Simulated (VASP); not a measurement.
# YAl7N8 (Cm) in VASP: single point with r2SCAN

Aim: the single point of YAl7N8 with r2SCAN.

Everything below comes from runs of VASP 6.6.1. Logs are shortened: lines on timing, memory, paths and dates and some standing lists are left out, and cuts for length are marked.

## 1. The cell of the first run

The structure is monoclinic, space group Cm (No. 8). Conventional cell: a = 10.170 Å, b = 6.384 Å, c = 7.506 Å, α = 90.00°, β = 132.16°, γ = 90.00°. Y (site symmetry m) has 4 N at 1.98 to 2.35 Å within 2.6 Å. Within 2.4 Å of Al (site symmetry 1) lie 4 N at 1.82 to 2.20 Å. Within 2.4 Å of Al (site symmetry m) lie 4 N at 1.83 to 2.24 Å. Within 2.5 Å of Al (site symmetry 1) lie 4 N at 1.87 to 2.18 Å. Within 2.5 Å of Al (site symmetry m) lie 4 N at 1.87 to 2.18 Å. Within 2.5 Å of Al (site symmetry m) lie 4 N at 1.87 to 2.20 Å. Within 2.5 Å of N (site symmetry m) lie 3 Al at 1.87 Å and 1 Y at 2.35 Å. N (site symmetry m) has 4 Al at 1.89 to 2.24 Å within 2.5 Å.

## 2. Single point, r2SCAN (atoms moved along the polar distortion)

Contents of POSCAR:

```
YAl7N8
1.0
    3.1921404571     -0.0214751083      5.0848961774
    3.1921404571      0.0214751083     -5.0848961774
   -3.1921404571      5.5642344291     -0.0233967361
Y Al N
1 7 8
Direct
    0.1555941449      0.1831336018      0.3387277422
    0.1562284542      0.1844167350      0.8348339198
    0.6502312882      0.6796478588      0.3298791425
    0.6504171893      0.6786054701      0.8348339198
    0.0704671261      0.5947295677      0.1626560789
    0.5679265066      0.0921889482      0.1626560789
    0.0674722503      0.6026923228      0.6701645777
    0.5748126139      0.0931094133      0.6679220317
    0.3841678805      0.9504748223      0.3346426983
    0.8720318231      0.4600509867      0.3320828053
    0.3711399583      0.9661456251      0.8319242567
    0.8657786361      0.4607843028      0.8319242567
    0.2912792960      0.3874336658      0.1567434732
    0.2897549096      0.3970412504      0.6867961645
    0.7693098029      0.8654641727      0.1567434732
    0.7913881198      0.8760812565      0.6674693809
```

Contents of INCAR.step1:

```
  ALGO = Normal
  EDIFF = 1E-4
  ENCUT = 520
  GGA = PE
  ISMEAR = 0
  LASPH = True
  LCHARG = False
  LREAL = Auto
  LWAVE = True
  NBANDS = 50
  NELM = 60
  PREC = Accurate
  SIGMA = 0.01
```

Contents of INCAR.step2:

```
  ALGO = Normal
  EDIFF = 1E-6
  ENCUT = 520
  ISIF = 2
  ISMEAR = 0
  ISTART = 1
  LASPH = True
  LCHARG = True
  LELF = True
  LMIXTAU = True
  LREAL = Auto
  LVHAR = True
  LWAVE = False
  METAGGA = R2SCAN
  NBANDS = 50
  NELM = 60
  PREC = Accurate
  SIGMA = 0.01
```

Contents of KPOINTS:

```
k-points
0
Gamma
  6 6 6
```

Potentials or basis: VASP PAW PBE potentials, release 64 (Y_sv, Al, N).

Run with:

```console
$ cat potpaw_PBE.64/Y_sv/POTCAR potpaw_PBE.64/Al/POTCAR potpaw_PBE.64/N/POTCAR > POTCAR
$ cp INCAR.step1 INCAR
$ mpirun -np 1 vasp_std > vasp.out
$ cp INCAR.step2 INCAR
$ mpirun -np 1 vasp_std > vasp.out
```

OUTCAR:

```text
EDIFF = 1E-6
   ENCUT = 520
   ISIF = 2
   ISMEAR = 0
   ISTART = 1
   LASPH = True
   LREAL = Auto
   METAGGA = R2SCAN
   NELM = 60
   PREC = Accurate

 ion  position               nearest neighbor table
   1  0.156  0.183  0.339-  13 1.98  15 1.98  14 1.98   9 2.35  10 2.85   5 3.14   6 3.14   8 3.16
                             6 3.17   5 3.17   2 3.18   4 3.18   7 3.19   3 3.19   3 3.19   2 3.24
   2  0.156  0.184  0.835-  14 1.82  13 1.83  16 1.88  11 2.20   8 3.11   5 3.13   7 3.13   6 3.13
                             7 3.15   4 3.16   3 3.17   1 3.18   8 3.18   4 3.23   1 3.24   3 3.24
   3  0.650  0.680  0.330-  15 1.83  13 1.83  16 1.90  10 2.24   6 3.11   5 3.11   8 3.13   7 3.13
                             4 3.17   2 3.17   5 3.17   6 3.17   1 3.19   1 3.19   4 3.24   2 3.24
   4  0.650  0.679  0.835-  14 1.82  15 1.83  16 1.88  12 2.20   8 3.11   6 3.13   7 3.13   5 3.13
                             7 3.15   2 3.16   3 3.17   1 3.18   8 3.18   2 3.23   1 3.24   3 3.24
   5  0.070  0.595  0.163-   9 1.87  12 1.87  10 1.89  13 2.18   3 3.11   2 3.13   4 3.13   1 3.14
                             7 3.17   1 3.17   3 3.17   6 3.18   8 3.19   6 3.21   8 3.23   7 3.25
   6  0.568  0.092  0.163-   9 1.87  11 1.87  10 1.89  15 2.18   3 3.11   4 3.13   2 3.13   1 3.14
                             7 3.17   1 3.17   3 3.17   5 3.18   8 3.19   5 3.21   8 3.23   7 3.25
   7  0.067  0.603  0.670-  12 1.87  11 1.87  10 1.90  14 2.18   4 3.13   2 3.13   3 3.13   2 3.15
                             4 3.15   6 3.17   5 3.17   1 3.19   8 3.19   8 3.19   5 3.25   6 3.25
   8  0.575  0.093  0.668-  11 1.87  12 1.87   9 1.87  16 2.20   4 3.11   2 3.11   3 3.13   1 3.16
                             2 3.18   4 3.18   5 3.19   6 3.19   7 3.19   7 3.19   6 3.23   5 3.23
   9  0.384  0.950  0.335-   6 1.87   5 1.87   8 1.87   1 2.35
  10  0.872  0.460  0.332-   5 1.89   6 1.89   7 1.90   3 2.24   1 2.85
  11  0.371  0.966  0.832-   8 1.87   6 1.87   7 1.87   2 2.20
  12  0.866  0.461  0.832-   8 1.87   5 1.87   7 1.87   4 2.20
  13  0.291  0.387  0.157-   2 1.83   3 1.83   1 1.98   5 2.18
  14  0.290  0.397  0.687-   2 1.82   4 1.82   1 1.98   7 2.18
  15  0.769  0.865  0.157-   4 1.83   3 1.83   1 1.98   6 2.18
  16  0.791  0.876  0.667-   4 1.88   2 1.88   3 1.90   8 2.20

  LATTYP: Found a base centered monoclinic cell.
 ALAT       =    10.1698830505
 B/A-ratio  =     0.6277634544
 C/A-ratio  =     0.7380676204
 COS(beta)  =    -0.6711969762

  Lattice vectors:

 A1 = (   3.1921404571,   0.0214751083,  -5.0848961774)
 A2 = (  -3.1921404571,   0.0214751083,  -5.0848961774)
 A3 = (   0.0000000000,   5.5427593208,   5.0614994413)

Analysis of symmetry for initial positions (statically):
=====================================================================
 Subroutine PRICEL returns:
 Original cell was already a primitive cell.

 Routine SETGRP: Setting up the symmetry group for a
 base centered monoclinic supercell.

 Subroutine GETGRP returns: Found  2 space group operations
 (whereof  2 operations were pure point group operations)
 out of a pool of  4 trial point group operations.

The static configuration has the point symmetry C_1h.

Analysis of symmetry for dynamics (positions and initial velocities):
=====================================================================
 Subroutine PRICEL returns:
 Original cell was already a primitive cell.

 Routine SETGRP: Setting up the symmetry group for a
 base centered monoclinic supercell.

 Subroutine GETGRP returns: Found  2 space group operations
 (whereof  2 operations were pure point group operations)
 out of a pool of  4 trial point group operations.

The dynamic configuration has the point symmetry C_1h.

 Subroutine INISYM returns: Found  2 space group operations
 (whereof  2 operations are pure point group operations),
 and found     1 'primitive' translations

----------------------------------------------------------------------------------------

                                     Primitive cell

  volume of cell :     180.6308

  direct lattice vectors                    reciprocal lattice vectors
     3.192140457 -0.021475108  5.084896177     0.156634712  0.090274689  0.098711683
     3.192140457  0.021475108 -5.084896177     0.156634712  0.089447746 -0.097952659
[... 43 lines left out ...]

 KPOINTS: k-points

Automatic generation of k-mesh.
 Grid dimensions read from file:
 generate k-points for:    6    6    6

 Generating k-lattice:

  Cartesian coordinates                     Fractional coordinates (reciprocal lattice)
     0.026105785  0.015045781  0.016451947     0.166666667 -0.000000000 -0.000000000
     0.026105785  0.014907958 -0.016325443     0.000000000  0.166666667  0.000000000
     0.000000000  0.029953739  0.000126504    -0.000000000  0.000000000  0.166666667

  Length of vectors
     0.034330076  0.034209345  0.029954006

  Shift w.r.t. Gamma in fractional coordinates (k-lattice)
     0.000000000  0.000000000  0.000000000

 Subroutine IBZKPT returns following result:
 ===========================================

 Found     68 irreducible k-points:

 Following reciprocal coordinates:
            Coordinates               Weight
  0.000000  0.000000  0.000000      1.000000
  0.166667 -0.000000  0.000000      4.000000
  0.333333 -0.000000  0.000000      4.000000
  0.500000 -0.000000  0.000000      2.000000
  0.000000  0.166667  0.000000      4.000000
  0.166667  0.166667  0.000000      4.000000
[... 16 lines left out ...]
  0.333333 -0.000000  0.166667      4.000000
  0.500000  0.000000  0.166667      4.000000
 [... further k-points ...]
   k-points           NKPTS =     68   k-points in BZ     NKDIM =     68   number of bands    NBANDS=     50
   number of dos      NEDOS =    301   number of ions     NIONS =     16
   total plane-waves  NPLWV = 110592
   dimension x,y,z NGX =    48 NGY =   48 NGZ =   48
   dimension x,y,z NGXF=    96 NGYF=   96 NGZF=   96
   ions per type =               1   7   8
   NGX,Y,Z   is equivalent  to a cutoff of  13.29, 13.29, 12.44 a.u.
   NGXF,Y,Z  is equivalent  to a cutoff of  26.58, 26.58, 24.88 a.u.
 SYSTEM =  unknown system
   PREC   = accura    normal or accurate (medium, high low for compatibility)
   ISTART =      1    job   : 0-new  1-cont  2-samecut
   ICHARG =      0    charge: 1-file 2-atom 10-const
   ISPIN  =      1    spin polarized calculation?
   LNONCOLLINEAR =      F non collinear calculations
   LSORBIT =      F    spin-orbit coupling
   LASPH  =      T    aspherical Exc in radial PAW
   ENCUT  =  520.0 eV  38.22 Ry    6.18 a.u.  11.16 11.16 11.93*2*pi/ulx,y,z
   NELM   =     60;   NELMIN=  2; NELMDL=  0     # of ELM steps
   EDIFF  = 0.1E-05   stopping-criterion for ELM
   LREAL  =      T    real-space projection
   EDIFFG = 0.1E-04   stopping-criterion for IOM
   NSW    =      0    number of steps for IOM
   IBRION =     -1    ionic relax: 0-MD 1-quasi-New 2-CG
   NFREE  =      0    steps in history (QN), initial steepest desc. (CG)
   ISIF   =      2    stress and relaxation
   ISYM   =      2    0-nonsym 1-usesym 2-fastsym
   POTIM  = 0.5000    time-step for ionic-motion
   TEBEG  =    0.0;   TEEND  =   0.0 temperature during run
   PSTRESS=    0.0 pullay stress
   NELECT =      72.0000    total number of electrons
   NUPDOWN=      -1.0000    fix difference up-down
   EMIN   =  10.00;   EMAX   =-10.00  energy-range for DOS
   EFERMI =   0.00;   METHOD = LEGACY
   ISMEAR =     0;   SIGMA  =   0.01  broadening in eV -4-tet -1-fermi 0-gaus
   EFERMI_NEDOS =   21; number of points for ismear=-14 and -15
   IALGO  =     38    algorithm
   IMIX   =      4    mixing-type and parameters
     AMIX     =   0.40;   BMIX     =  1.00
     AMIX_MAG =   1.60;   BMIX_MAG =  1.00
  volume/ion in A,a.u.               =      11.29        76.18
  Fermi-wavevector in a.u.,A,eV,Ry     =   1.204819  2.276777 19.750058  1.451588
  Thomas-Fermi vector in A             =   2.340533
   LORBIT       =      0    0 simple, 1 ext, 2 COOP (PROOUT), +10 PAW based schemes
   METAGGA = R2SCAN    functional components
   LHFCALC =     F    Hartree Fock is set to
   AEXX    =    0.0000 exact exchange contribution
   IVDW    =     0    specifies the selected vdW correction
   LEPSILON=     F    determine dielectric tensor
   LRPA    =     F    only Hartree local field effects (RPA)
 non-spin polarized calculation
 Gauss-broadening in eV      SIGMA  =   0.01
  energy-cutoff  :      520.00
  volume of cell :      180.63
 maximum number of plane-waves:      4892
 NGX is ok and might be reduce to    48

 number of electron      72.0000005 magnetization

 Free energy of the ion-electron system (eV)
  ---------------------------------------------------
  ext. energy  EPLUGINS =         0.00000000
  ---------------------------------------------------
  free energy    TOTEN  =      -162.94573828 eV

  energy without entropy =     -162.94573828  energy(sigma->0) =     -162.94573828

 E-fermi :   5.8320     XC(G=0): -11.3073

 val. band max:        5.7518941846   @ k =   0.0000   0.0000   0.0000
 cond. band min:       9.1213591407   @ k =   0.0000   0.0000   0.0000
 fundamental gap:      3.3694649561
 Fermi energy:         5.8319594247

 k-point     1 :       0.0000    0.0000    0.0000
  band No.  band energies     occupation
      1     -34.4292      2.00000
      2     -14.9232      2.00000
      3     -14.9226      2.00000
      4     -14.2853      2.00000
      5     -10.3028      2.00000
      6      -8.7004      2.00000
[... 1213 lines left out ...]
     47      13.8240      0.00000
     48      14.0853      0.00000

 [... further k-points ...]

 [bands above 48 left out]

------------------------ aborting loop because EDIFF is reached ----------------------------------------

  FORCE on cell =-STRESS in cart. coord.  units (eV):
  Direction    XX          YY          ZZ          XY          YZ          ZX
  --------------------------------------------------------------------------------------
  -------------------------------------------------------------------------------------
  Total       13.6320796     12.8090728    -11.8441418      0.0000000      0.5264738     -0.0000000
  in kB      120.9152038    113.6152138   -105.0563717      0.0000000      4.6697710     -0.0000000
  external PRESSURE =      43.1580153 kB  Pullay stress =       0.0000000 kB

 VOLUME and BASIS-vectors are now :
 -----------------------------------------------------------------------------
  energy-cutoff  :      520.00
  volume of cell :      180.63
      direct lattice vectors                 reciprocal lattice vectors
     3.192140457 -0.021475108  5.084896177     0.156634712  0.090274689  0.098711683
     3.192140457  0.021475108 -5.084896177     0.156634712  0.089447746 -0.097952659
    -3.192140457  5.564234429 -0.023396736     0.000000000  0.179722435  0.000759024

 POSITION                                       TOTAL-FORCE (eV/Angst)
 -----------------------------------------------------------------------------------
      0.00000      1.88535     -0.14796        -0.000000      0.082394      2.110239
     -1.57752      4.64582     -0.16287         0.161780      0.165995      1.184039
      3.19214      1.83616     -0.15730        -0.000000     -0.201361      0.609047
      1.57752      4.64582     -0.16287        -0.161780      0.165995      1.184039
      1.60418      0.91632     -2.66963        -0.029586     -0.104693      1.508340
      1.58796      0.89484      2.41527         0.029586     -0.104693      1.508340
[... 8 lines left out ...]
      4.71808      0.87422     -0.49260        -3.259514     -1.929005     -1.881757
      3.19214      3.71577     -0.44627        -0.000000     -0.111645     -1.122651
 -----------------------------------------------------------------------------------
    total drift:                               -0.000020     -0.003362     -0.014261

  FREE ENERGIE OF THE ION-ELECTRON SYSTEM (eV)
  ---------------------------------------------------
  free  energy   TOTEN  =      -162.9457382788 eV

  energy  without entropy=     -162.9457382788  energy(sigma->0) =     -162.94573828
```

It took 31 min on 1 thread of Intel Xeon 6975P-C (Granite Rapids), shared host; peak memory 0.6 GiB.

What came out:

```
Free energy            : -162.9457 eV
Pressure               : 4.3 GPa
Largest force          : 4.268 eV/Å
Band gap on the k mesh : 3.37 eV
```

Forces on the atoms (eV/Å):
```
Y    0.000  0.082  2.110
Al   0.162  0.166  1.184
Al   0.000 -0.201  0.609
Al  -0.162  0.166  1.184
Al  -0.030 -0.105  1.508
Al   0.030 -0.105  1.508
Al   0.000  0.042  1.366
Al   0.000  0.058  1.461
N    0.000  0.039 -0.519
N    0.000  0.101 -0.745
N   -0.080  0.024 -1.307
N    0.080  0.024 -1.307
N    3.260 -1.929 -1.882
N    0.000  3.678 -2.166
N   -3.260 -1.929 -1.882
N    0.000 -0.112 -1.123
```

Levels at points of the mesh, in eV from the valence-band top:
```csv
k point,band 34,band 35,band 36,band 37,band 38,band 39
"(0.00, 0.00, 0.00)",-0.60,-0.41,0.00,3.37,4.81,4.99
"(0.50, 0.00, 0.00)",-0.84,-0.71,-0.10,5.10,5.51,5.55
"(0.00, 0.50, 0.00)",-0.95,-0.49,-0.11,5.05,5.34,5.53
"(0.50, 0.50, 0.00)",-1.33,-0.69,-0.34,4.95,5.14,5.22
"(0.00, 0.00, 0.50)",-0.50,-0.29,-0.24,5.10,5.43,5.52
"(0.50, 0.50, 0.50)",-0.90,-0.67,-0.23,5.16,5.21,5.72
```

Caveat: the cell differs from its parent crystal (atoms moved along the polar distortion); the stress differs along the axes, from -11 to 12 GPa; the PAW data sets were made with another functional, which shifts forces and pressure a little.
